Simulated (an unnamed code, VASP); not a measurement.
## Ti in VASP and in the unnamed code

```xyz
1
Lattice="-1.4538 1.4538 2.0558 1.4538 -1.4538 2.0558 1.4538 1.4538 -2.0558" Properties=species:S:1:pos:R:3 pbc="T T T"
Ti    0.0000    0.0000    0.0000
```

Alike in both runs: functional PBE; k mesh 26 × 26 × 26; occupations gaussian, width 0.1 eV; no spin polarisation.

The unnamed code relaxed the structure, and its values are those at the end. VASP's run is a single point on that final structure, the one shown.

|  | VASP | unnamed code |
| --- | --- | --- |
| version | VASP 6.6.1 | unnamed code |
| potentials or method | VASP PAW PBE potentials, release 64 (Ti_sv) | scalar-relativistic, plane waves, PAW |
| plane-wave cutoff (eV) | 520 | 420 |
| valence electrons in the cell | 12 | 12 |

VASP gave:

```
gap on the k mesh at the Fermi level (eV) : none
pressure (GPa)                            : -0.3
```

Task: Which values does the unnamed code return?

Result: gap on the k mesh at the Fermi level (eV): none; pressure (GPa): 0.0.

A gap of «none» marks a metal or a gap that the smearing closes. With one functional, cell and mesh, what is left measures potentials, basis and numerics.
